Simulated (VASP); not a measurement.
# ZrC (Fm-3m) in VASP: single point with PBE

Aim: the single point of ZrC with PBE.

Everything below comes from runs of VASP 6.6.1. Logs are shortened: lines on timing, memory, paths and dates and some standing lists are left out, and cuts for length are marked.

**1. The cell of the first run**

Symmetry: Fm-3m, No. 225, cubic system. Conventional cell: a = 4.709 Å, b = 4.709 Å, c = 4.709 Å, α = 90.00°, β = 90.00°, γ = 90.00°. Within 3.1 Å of Zr (site symmetry m-3m) lie 6 C at 2.35 Å. Within 3.1 Å of C (site symmetry m-3m) lie 6 Zr at 2.35 Å.

**2. Single point, PBE**

Contents of POSCAR:

```
ZrC
1.0
    0.0000000000      2.3545552772      2.3545552772
    2.3545552772      0.0000000000      2.3545552772
    2.3545552772      2.3545552772      0.0000000000
Zr C
1 1
Direct
    0.0000000000      0.0000000000      0.0000000000
    0.5000000000      0.5000000000      0.5000000000
```

Contents of INCAR.step1:

```
SYSTEM = ZrC
ALGO = Normal
EDIFF = 1E-6
ENCUT = 520
GGA = PE
GGA_COMPAT = .False.
ISIF = 2
ISMEAR = 0
LASPH = .True.
LCHARG = .True.
LMAXMIX = 4
LORBIT = 11
LREAL = .False.
LWAVE = .False.
NBANDS = 15
NEDOS = 2001
NELM = 120
PREC = Accurate
SIGMA = 0.1
```

Contents of KPOINTS.step1:

```
k-points
0
Gamma
  16 16 16
  0 0 0
```

Contents of INCAR.step2:

```
SYSTEM = ZrC
ALGO = Normal
EDIFF = 1E-6
ENCUT = 520
GGA = PE
GGA_COMPAT = .False.
ICHARG = 11
ISIF = 2
ISMEAR = -5
LASPH = .True.
LCHARG = .False.
LMAXMIX = 4
LORBIT = 10
LREAL = .False.
LWAVE = .False.
NBANDS = 15
NEDOS = 2001
NELM = 120
PREC = Accurate
SIGMA = 0.1
```

Contents of KPOINTS.step2:

```
k-points
0
Gamma
  24 24 24
  0 0 0
```

Potentials or basis: VASP PAW PBE potentials, release 64 (Zr_sv, C).

Started as:

```sh
$ cat potpaw_PBE.64/Zr_sv/POTCAR potpaw_PBE.64/C/POTCAR > POTCAR
$ cp INCAR.step1 INCAR
$ cp KPOINTS.step1 KPOINTS
$ mpirun -np 1 vasp_std > vasp.out
$ cp INCAR.step2 INCAR
$ cp KPOINTS.step2 KPOINTS
$ mpirun -np 1 vasp_std > vasp.out
```

OUTCAR:

```text
SYSTEM = ZrC
   EDIFF = 1E-6
   ENCUT = 520
   GGA = PE
   ICHARG = 11
   ISIF = 2
   ISMEAR = -5
   LASPH = .True.
   LORBIT = 10
   LREAL = .False.
   NELM = 120
   PREC = Accurate

 ion  position               nearest neighbor table
   1  0.000  0.000  0.000-   2 2.35   2 2.35   2 2.35   2 2.35   2 2.35   2 2.35
   2  0.500  0.500  0.500-   1 2.35   1 2.35   1 2.35   1 2.35   1 2.35   1 2.35

  LATTYP: Found a face centered cubic cell.
 ALAT       =     4.7091105544

  Lattice vectors:

 A1 = (   0.0000000000,   2.3545552772,   2.3545552772)
 A2 = (   2.3545552772,   0.0000000000,   2.3545552772)
 A3 = (   2.3545552772,   2.3545552772,   0.0000000000)

Analysis of symmetry for initial positions (statically):
=====================================================================
 Subroutine PRICEL returns:
 Original cell was already a primitive cell.

 Routine SETGRP: Setting up the symmetry group for a
 face centered cubic supercell.

 Subroutine GETGRP returns: Found 48 space group operations
 (whereof 48 operations were pure point group operations)
 out of a pool of 48 trial point group operations.

The static configuration has the point symmetry O_h .

Analysis of symmetry for dynamics (positions and initial velocities):
=====================================================================
 Subroutine PRICEL returns:
 Original cell was already a primitive cell.

 Routine SETGRP: Setting up the symmetry group for a
 face centered cubic supercell.

 Subroutine GETGRP returns: Found 48 space group operations
 (whereof 48 operations were pure point group operations)
 out of a pool of 48 trial point group operations.

The dynamic configuration has the point symmetry O_h .

 Subroutine INISYM returns: Found 48 space group operations
 (whereof 48 operations are pure point group operations),
 and found     1 'primitive' translations

----------------------------------------------------------------------------------------

                                     Primitive cell

  volume of cell :      26.1070

  direct lattice vectors                    reciprocal lattice vectors
     0.000000000  2.354555277  2.354555277    -0.212354326  0.212354326  0.212354326
     2.354555277  0.000000000  2.354555277     0.212354326 -0.212354326  0.212354326
     2.354555277  2.354555277  0.000000000     0.212354326  0.212354326 -0.212354326

  length of vectors
     3.329844006  3.329844006  3.329844006     0.367808483  0.367808483  0.367808483

  position of ions in fractional coordinates (direct lattice)
     0.000000000  0.000000000  0.000000000
     0.500000000  0.500000000  0.500000000

  ion indices of the primitive-cell ions
   primitive index   ion index
                 1           1
                 2           2

----------------------------------------------------------------------------------------

 KPOINTS: k-points

Automatic generation of k-mesh.
 Grid dimensions read from file:
 generate k-points for:   24   24   24

 Generating k-lattice:

  Cartesian coordinates                     Fractional coordinates (reciprocal lattice)
    -0.008848097  0.008848097  0.008848097     0.041666667  0.000000000  0.000000000
     0.008848097 -0.008848097  0.008848097     0.000000000  0.041666667  0.000000000
     0.008848097  0.008848097 -0.008848097     0.000000000  0.000000000  0.041666667

  Length of vectors
     0.015325353  0.015325353  0.015325353

  Shift w.r.t. Gamma in fractional coordinates (k-lattice)
     0.000000000  0.000000000  0.000000000

 TETIRR: Found   1864 inequivalent tetrahedra from    82944

 Subroutine IBZKPT returns following result:
 ===========================================

 Found    413 irreducible k-points:

 Following reciprocal coordinates:
            Coordinates               Weight
  0.000000  0.000000  0.000000      1.000000
  0.041667  0.000000  0.000000      8.000000
  0.083333  0.000000  0.000000      8.000000
  0.125000  0.000000  0.000000      8.000000
  0.166667  0.000000  0.000000      8.000000
  0.208333  0.000000  0.000000      8.000000
[... 16 lines left out ...]
  0.416667  0.041667  0.000000     24.000000
  0.458333  0.041667  0.000000     24.000000
 [... further k-points ...]
   k-points           NKPTS =    413   k-points in BZ     NKDIM =    413   number of bands    NBANDS=     15
   number of dos      NEDOS =   2001   number of ions     NIONS =      2
   total plane-waves  NPLWV =  21952
   dimension x,y,z NGX =    28 NGY =   28 NGZ =   28
   dimension x,y,z NGXF=    56 NGYF=   56 NGZF=   56
   ions per type =               1   1
   NGX,Y,Z   is equivalent  to a cutoff of  13.98, 13.98, 13.98 a.u.
   NGXF,Y,Z  is equivalent  to a cutoff of  27.96, 27.96, 27.96 a.u.
 SYSTEM =  ZrC
   PREC   = accura    normal or accurate (medium, high low for compatibility)
   ISTART =      0    job   : 0-new  1-cont  2-samecut
   ICHARG =     11    charge: 1-file 2-atom 10-const
   ISPIN  =      1    spin polarized calculation?
   LNONCOLLINEAR =      F non collinear calculations
   LSORBIT =      F    spin-orbit coupling
   LASPH  =      T    aspherical Exc in radial PAW
   ENCUT  =  520.0 eV  38.22 Ry    6.18 a.u.   6.19  6.19  6.19*2*pi/ulx,y,z
   NELM   =    120;   NELMIN=  2; NELMDL=  0     # of ELM steps
   EDIFF  = 0.1E-05   stopping-criterion for ELM
   LREAL  =      F    real-space projection
   EDIFFG = 0.1E-04   stopping-criterion for IOM
   NSW    =      0    number of steps for IOM
   IBRION =     -1    ionic relax: 0-MD 1-quasi-New 2-CG
   NFREE  =      0    steps in history (QN), initial steepest desc. (CG)
   ISIF   =      2    stress and relaxation
   ISYM   =      2    0-nonsym 1-usesym 2-fastsym
   POTIM  = 0.5000    time-step for ionic-motion
   TEBEG  =    0.0;   TEEND  =   0.0 temperature during run
   PSTRESS=    0.0 pullay stress
   NELECT =      16.0000    total number of electrons
   NUPDOWN=      -1.0000    fix difference up-down
   EMIN   =  10.00;   EMAX   =-10.00  energy-range for DOS
   EFERMI =   0.00;   METHOD = LEGACY
   ISMEAR =    -5;   SIGMA  =   0.10  broadening in eV -4-tet -1-fermi 0-gaus
   EFERMI_NEDOS =   21; number of points for ismear=-14 and -15
   IALGO  =     38    algorithm
   IMIX   =      4    mixing-type and parameters
     AMIX     =   0.40;   BMIX     =  1.00
     AMIX_MAG =   1.60;   BMIX_MAG =  1.00
  volume/ion in A,a.u.               =      13.05        88.09
  Fermi-wavevector in a.u.,A,eV,Ry     =   1.390580  2.627815 26.309754  1.933712
  Thomas-Fermi vector in A             =   2.514501
   LORBIT       =     10    0 simple, 1 ext, 2 COOP (PROOUT), +10 PAW based schemes
   GGA     = PE    functional components
   LHFCALC =     F    Hartree Fock is set to
   AEXX    =    0.0000 exact exchange contribution
   IVDW    =     0    specifies the selected vdW correction
   LEPSILON=     F    determine dielectric tensor
   LRPA    =     F    only Hartree local field effects (RPA)
 non-spin polarized calculation
 Fermi weights with tetrahedron method with Bloechl corrections
  energy-cutoff  :      520.00
  volume of cell :       26.11
 maximum number of plane-waves:       725
 NGX is ok and might be reduce to    28

 number of electron      16.0000000 magnetization

 Free energy of the ion-electron system (eV)
  ---------------------------------------------------
  ext. energy  EPLUGINS =         0.00000000
  ---------------------------------------------------
  free energy    TOTEN  =       -19.46190033 eV

  energy without entropy =      -19.46190033  energy(sigma->0) =      -19.46190033

 E-fermi :   9.5709     XC(G=0): -12.1059

 val. band max:        9.6024463794   @ k =   0.5000   0.5000   0.0000
 cond. band min:       9.5229558410   @ k =   0.2500   0.2083   0.0000
 fundamental gap:     -0.0794905384
 Fermi energy:         9.5708867433

 k-point     1 :       0.0000    0.0000    0.0000
  band No.  band energies     occupation
      1     -38.5773      2.00000
      2     -16.2914      2.00000
      3     -16.2914      2.00000
      4     -16.2914      2.00000
      5      -1.7379      2.00000
      6      10.4825      0.00000
      7      10.4825      0.00000
      8      10.4825      0.00000
      9      10.6413      0.00000
     10      10.6413      0.00000
     11      10.6413      0.00000
     12      12.3455      0.00000
     13      12.3455      0.00000
     14      16.7944      0.00000
     15      20.0032      0.00000

 k-point     2 :       0.0417    0.0000    0.0000
  band No.  band energies     occupation
      1     -38.5756      2.00000
      2     -16.3068      2.00000
      3     -16.2927      2.00000
      4     -16.2927      2.00000
      5      -1.6984      2.00000
      6      10.0324     -0.25229
      7      10.1789      0.00000
      8      10.1789      0.00000
      9      10.7778      0.00000
     10      10.7778      0.00000
     11      10.9985      0.00000
     12      12.5942      0.00000
     13      12.5942      0.00000
     14      16.8829      0.00000
     15      20.1126      0.00000
[... 365 lines left out ...]
      3     -16.3713      2.00000
      4     -16.3653      2.00000
      5       0.8529      2.00000
      6       4.8368      2.00000
      7       6.7853      2.00000
      8       6.8918      2.00000
      9      13.1821      0.00000
     10      13.7651      0.00000
     11      14.0420      0.00000
     12      17.3108      0.00000
     13      18.5554      0.00000
     14      19.1999      0.00000
     15      23.3145      0.00000

 k-point    24 :       0.4583    0.0417    0.0000
  band No.  band energies     occupation
      1     -38.4806      2.00000
      2     -17.0987      2.00000
      3     -16.3733      2.00000
      4     -16.3728      2.00000
      5       1.1216      2.00000
      6       4.5026      2.00000
      7       6.6876      2.00000
      8       6.7491      2.00000
      9      13.5796      0.00000
     10      13.9788      0.00000
     11      14.4786      0.00000
     12      16.6944      0.00000
     13      19.1003      0.00000
     14      19.5278      0.00000
     15      22.8089      0.00000

 [... further k-points ...]

------------------------ aborting loop because EDIFF is reached ----------------------------------------

  FORCE on cell =-STRESS in cart. coord.  units (eV):
  Direction    XX          YY          ZZ          XY          YZ          ZX
  --------------------------------------------------------------------------------------
  -------------------------------------------------------------------------------------
  Total        0.0281108      0.0281108      0.0281108     -0.0000000      0.0000000      0.0000000
  in kB        1.7251496      1.7251496      1.7251496     -0.0000000      0.0000000      0.0000000
  external PRESSURE =       1.7251496 kB  Pullay stress =       0.0000000 kB

 VOLUME and BASIS-vectors are now :
 -----------------------------------------------------------------------------
  energy-cutoff  :      520.00
  volume of cell :       26.11
      direct lattice vectors                 reciprocal lattice vectors
     0.000000000  2.354555277  2.354555277    -0.212354326  0.212354326  0.212354326
     2.354555277  0.000000000  2.354555277     0.212354326 -0.212354326  0.212354326
     2.354555277  2.354555277  0.000000000     0.212354326  0.212354326 -0.212354326

 POSITION                                       TOTAL-FORCE (eV/Angst)
 -----------------------------------------------------------------------------------
      0.00000      0.00000      0.00000         0.000000     -0.000000      0.000000
      2.35456      2.35456      2.35456        -0.000000      0.000000     -0.000000
 -----------------------------------------------------------------------------------
    total drift:                                0.000000      0.000000      0.000000

  FREE ENERGIE OF THE ION-ELECTRON SYSTEM (eV)
  ---------------------------------------------------
  free  energy   TOTEN  =       -19.4619003261 eV

  energy  without entropy=      -19.4619003261  energy(sigma->0) =      -19.46190033

 total charge

# of ion       s       p       d       tot
------------------------------------------
    1        2.174   6.041   1.619   9.834
    2        0.885   1.472   0.000   2.357
--------------------------------------------------
tot          3.059   7.513   1.619  12.191
```

It took 2.5 min on 1 thread of Intel Xeon 8481C, shared host; peak memory 0.28 GiB.

Results:

```
Valence electrons inside the program's atomic spheres : Zr 9.83; C 2.36
```
